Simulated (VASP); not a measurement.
# MgGa35N35 (a cell with a defect) in VASP: notebook, part 2 of 2

VASP 6.6.1. The steps go on from the part before.

### 3 Single point, PBE

Contents of INCAR:

```
PREC = Accurate
ENCUT = 520
EDIFF = 1E-6
ISMEAR = 0
SIGMA = 0.01
LREAL = Auto
LASPH = T
NELM = 120
ALGO = Normal
ISIF = 2
LWAVE = F
LCHARG = F
GGA = PE
NELECT = 630.0
NBANDS = 357
GGA_COMPAT = F
ISYM = -1
```

Contents of KPOINTS:

```
explicit points
1
Reciprocal
  0.25000000   0.25000000   0.25000000 1
```

Contents of POSCAR:

```
MgGa35N35
1.0
    9.6558640382      0.0000000010      0.0000000000
   -4.8279320182      8.3622235510      0.0000000000
    0.0000000000      0.0000000000     10.4870679900
Ga N Mg
35 35 1
Direct
    0.2244860272      0.1113369338      0.2474612917
    0.0899191954      0.1800681343      0.5132479325
    0.2260147161      0.1104793800      0.7520481241
    0.1082590895      0.2178575676      0.9947930653
    0.2241332233      0.4456499707      0.2049883741
    0.0900110496      0.5779506372      0.5132208014
    0.2246663253      0.4459897673      0.7521832149
    0.1083427614      0.5587132431      0.9948470791
    0.2245753675      0.7804670374      0.2475136583
    0.1103799963      0.8892724026      0.5001593683
    0.2261161908      0.7828761897      0.7520590704
    0.1099417708      0.8891412662      1.0001474812
    0.5556934890      0.1115861070      0.2500966812
    0.4488199928      0.2245937352      0.5012710324
    0.5555861098      0.1114819713      0.7508322844
    0.4453375501      0.2228377902      1.0000730398
    0.5578906261      0.4425197565      0.2493472503
    0.5549042041      0.4443364636      0.7512515418
    0.4498757117      0.5592301013      0.9943704467
    0.5580177022      0.7829082254      0.2493529783
    0.4488827335      0.8929418088      0.5012693716
    0.5549694787      0.7779427590      0.7513257015
    0.4453890279      0.8911054107      1.0001145739
    0.8878417231      0.1109784309      0.2479323712
    0.7758183906      0.2218787828      0.5017049895
    0.8838642831      0.1089005013      0.7521958470
    0.7764547337      0.2223394683      1.0005121335
    0.8879359234      0.4438844100      0.2479236664
    0.7734063949      0.5547392638      0.4992078160
    0.8839201814      0.4419595531      0.7521248778
    0.7780016522      0.5572109640      1.0000474993
    0.8891194688      0.7779874212      0.2491426700
    0.7735318430      0.8864369476      0.4993376377
    0.8885252554      0.7776789285      0.7498592933
    0.7780633102      0.8889218709      1.0000500898
    0.2249863059      0.1136452441      0.4370951889
    0.1104369763      0.2202297405      0.1877888802
    0.2226224532      0.1110314995      0.9384423312
    0.1106372211      0.2219577711      0.6908866355
    0.1106956145      0.5574847160      0.1877949352
    0.2209621412      0.4446262692      0.9424590103
    0.1107731072      0.5561147652      0.6907593042
    0.2249769193      0.7797099251      0.4371723585
    0.1114683428      0.8892622963      0.1886815029
    0.2227456460      0.7800123421      0.9384836745
    0.1114636270      0.8893185916      0.6874170003
    0.5561669970      0.1123411294      0.4382319777
    0.4445860289      0.2218200334      0.1874585341
    0.5557233425      0.1121427234      0.9382488500
    0.4452062387      0.2226502229      0.6886547168
    0.5578040663      0.4387426746      0.4341205398
    0.4490278087      0.5584179792      0.1887122361
    0.5566270627      0.4444634514      0.9391421549
    0.4425264932      0.5549277614      0.6958326811
    0.5582329854      0.7881349369      0.4340366545
    0.4446855625      0.8902447181      0.1874912149
    0.5567660542      0.7808315840      0.9391894419
    0.4452657717      0.8899088421      0.6887093249
    0.8902361227      0.1148041993      0.4369627782
    0.7782285273      0.2226057281      0.1887308528
    0.8871762594      0.1109398334      0.9385606290
    0.7777060021      0.2223221407      0.6884819252
    0.8901028763      0.4432720602      0.4370307472
    0.7795801952      0.5565168640      0.1877789268
    0.8872621609      0.4443608461      0.9385158185
    0.7775888156      0.5555993887      0.6872743898
    0.8890363795      0.7784776955      0.4381367162
    0.7796344708      0.8900240682      0.1877654763
    0.8889766401      0.7785365119      0.9376065239
    0.7776220177      0.8889249728      0.6873198582
    0.4705033754      0.5695913435      0.5064860272
```

Potentials or basis: VASP PAW PBE potentials, release 64 (Ga_d, N, Mg).

Started as:

```console
> cat potpaw_PBE.64/Ga_d/POTCAR potpaw_PBE.64/N/POTCAR potpaw_PBE.64/Mg/POTCAR > POTCAR
> mpirun -np 1 vasp_std > vasp.out
```

It took 18 min on 1 thread of Intel Xeon Platinum 8259CL at 2.50GHz (Skylake/Cascade Lake), shared host; peak memory 0.93 GiB.

It converged, with:

| Quantity | Value |
| --- | --- |
| Free energy | -438.6927 eV |
| Largest force | 0.033 eV/Å |

Forces on the atoms (eV/Å):
```
Ga   0.001 -0.002 -0.001
Ga   0.000 -0.001 -0.001
Ga   0.008 -0.003  0.005
Ga  -0.001 -0.014  0.001
Ga   0.004  0.003 -0.010
Ga   0.000  0.000  0.001
Ga   0.017  0.010 -0.019
Ga  -0.016  0.009  0.003
Ga   0.000  0.002 -0.003
Ga  -0.010 -0.008  0.002
Ga   0.003  0.010  0.005
Ga   0.001 -0.002  0.000
Ga   0.000  0.001  0.000
Ga   0.005  0.008 -0.005
Ga  -0.004 -0.001  0.002
Ga   0.003  0.000  0.000
Ga   0.000 -0.002  0.015
Ga  -0.003  0.000 -0.001
Ga   0.012  0.008  0.004
Ga  -0.002 -0.001  0.012
Ga   0.011 -0.005 -0.004
Ga  -0.002 -0.003 -0.002
Ga   0.000  0.001  0.001
Ga  -0.006 -0.002 -0.009
Ga  -0.008 -0.003  0.000
Ga  -0.007 -0.003  0.005
Ga  -0.003 -0.002 -0.003
Ga  -0.004 -0.002 -0.009
Ga  -0.008  0.006  0.002
Ga  -0.005 -0.004  0.005
Ga   0.001  0.000  0.002
Ga   0.000  0.002  0.000
Ga   0.000 -0.011  0.003
Ga  -0.001  0.001  0.006
Ga  -0.002  0.000  0.000
N   -0.013  0.012  0.002
N    0.000  0.008  0.015
N   -0.004  0.004 -0.001
N   -0.001  0.002 -0.014
N    0.009 -0.005  0.014
N   -0.004 -0.001  0.005
N    0.001 -0.004 -0.014
N    0.006 -0.014 -0.002
N   -0.001  0.000  0.008
N    0.002 -0.004 -0.004
N   -0.001  0.000 -0.006
N    0.000 -0.001  0.001
N   -0.004  0.002  0.004
N    0.001  0.000 -0.001
N   -0.003  0.000 -0.004
N   -0.015 -0.009 -0.009
N   -0.010 -0.004  0.004
N    0.002 -0.003 -0.001
N   -0.021 -0.013 -0.009
N   -0.015 -0.004 -0.011
N    0.000 -0.008  0.005
N   -0.002  0.001  0.001
N   -0.001 -0.002 -0.005
N    0.018  0.015  0.001
N    0.007  0.004  0.008
N    0.004  0.004 -0.003
N    0.004  0.002 -0.007
N    0.022  0.006 -0.001
N    0.000  0.002  0.004
N    0.006 -0.002 -0.004
N    0.002  0.002 -0.006
N    0.003  0.002  0.001
N    0.002  0.000  0.005
N    0.000  0.002  0.005
N    0.001  0.001 -0.005
Mg   0.027  0.011  0.017
```

Levels at points of the mesh, in eV from the Fermi level:
```tsv
k point	band 311	band 312	band 313	band 314	band 315	band 316	band 317	band 318	band 319	band 320
(0.25, 0.25, 0.25)	-0.42	-0.36	-0.32	-0.14	-0.09	1.56	3.33	3.53	3.71	4.03
```

Caveat: the cell carries a net charge on a neutralising background, which shifts energy and pressure; the cell is charged against a uniform background, so pressure and absolute levels hang on convention.
